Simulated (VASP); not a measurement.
Runs of VASP 6.6.1 on Ba2NF. The structure is that of space group R-3m (No. 166), or close to it. The cells are those of the table. 

| cell | gap on the mesh (eV) | pressure (GPa) | largest force (eV/Å) |
| --- | --- | --- | --- |
| a = 6.502 Å, angles 33.1°, 4 atoms | 0.23 | 20.0 | 1.52 |
| a = 6.565 Å, angles 35.7°, 4 atoms | (a) | (c) | 0.72 |
| a = 6.533 Å, angles 34.4°, 4 atoms | 0.45 | 9.0 | 1.08 |
| a = 6.755 Å, angles 31.8°, 4 atoms | (b) | 13.8 | 1.00 |

Alike in all rows: task single point; level LDA; potentials or basis VASP PAW LDA potentials, release 64 (Ba_sv, N_h, F_h); no spin polarisation; k mesh 9 × 9 × 9; cutoff (eV) 1350; smearing gaussian 0.05 eV.

Task: Estimate the missing entries.

Result: (a) 0.63; (b) 0.49; (c) 1.5.

Caveats: semilocal functionals underestimate gaps, and a narrow one can read as zero; spin-orbit coupling is left out, which moves the levels of the heavy elements; the cell stands under pressure (at least some runs); forces of over 1 eV/Å act on the atoms, so gaps and moduli don't describe the material at rest (at least some runs).

A k mesh can miss the band edges, and the runs leave out spin-orbit coupling on Ba.

Time and hardware: 4 timed runs behind this (LDA single point; inputs of 4 atoms) took 16 to 57 min of wall time each, on one MPI rank of Intel Xeon Platinum 8488C (Sapphire Rapids). Launch command: `mpirun -np 1 vasp_std > vasp.out`. The hosts were shared, so the times are rough.
